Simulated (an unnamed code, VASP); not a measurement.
**Two plane-wave programs on TiO2**

```
Ti O
1.0
     4.64343    0.00000    0.00000
     0.00000    4.64343    0.00000
     0.00000    0.00000    2.96380
Ti O
2 4
Cartesian
  0.0000 0.0000 0.0000
  2.3217 2.3217 1.4819
  1.4168 1.4168 0.0000
  0.9049 3.7385 1.4819
  3.2266 3.2266 0.0000
  3.7385 0.9049 1.4819
```

Alike in both runs: functional PBE; k mesh 6 × 6 × 12; no spin polarisation.

The unnamed code relaxed the structure, and its values are those at the end. VASP's run is a single point on that final structure, the one shown.

```csv
,VASP,unnamed code
version,VASP 6.6.1,unnamed code
potentials or method,"VASP PAW PBE potentials, release 64 (Ti_sv, O)","scalar-relativistic, plane waves, PAW"
plane-wave cutoff (eV),600,420
occupations,"gaussian, width 0.01 eV",fixed
valence electrons in the cell,48,48
```

```csv
,VASP,unnamed code,unnamed code less VASP
gap on the k mesh at the Fermi level (eV),1.84,1.86,+0.024
least direct gap on the mesh (eV),1.84,1.86,+0.024
pressure (GPa),0.4,0.0,-0.41
rms of the force components (eV/Å),0.012,0.000,-0.0121
```

Time and hardware:

|  | unnamed code | VASP |
| --- | --- | --- |
| wall time | 22 s | not given |
| run on | 1 thread | 1 core |
| processor | Arm Neoverse V1 | virtual AMD Turin |
| launch command | `dft run input.yaml --threads 1 --pin off --max-ram 3072MiB --backend cpu --events-out ev --progress --plain --runs-dir out` | `mpirun -np 1 vasp_std > vasp.out` |

Each run was timed once on a shared host, so it is rough. The unnamed code's time covers its whole relaxation, of 3 steps. The unnamed code was a development build. These times show the scale of the cost.
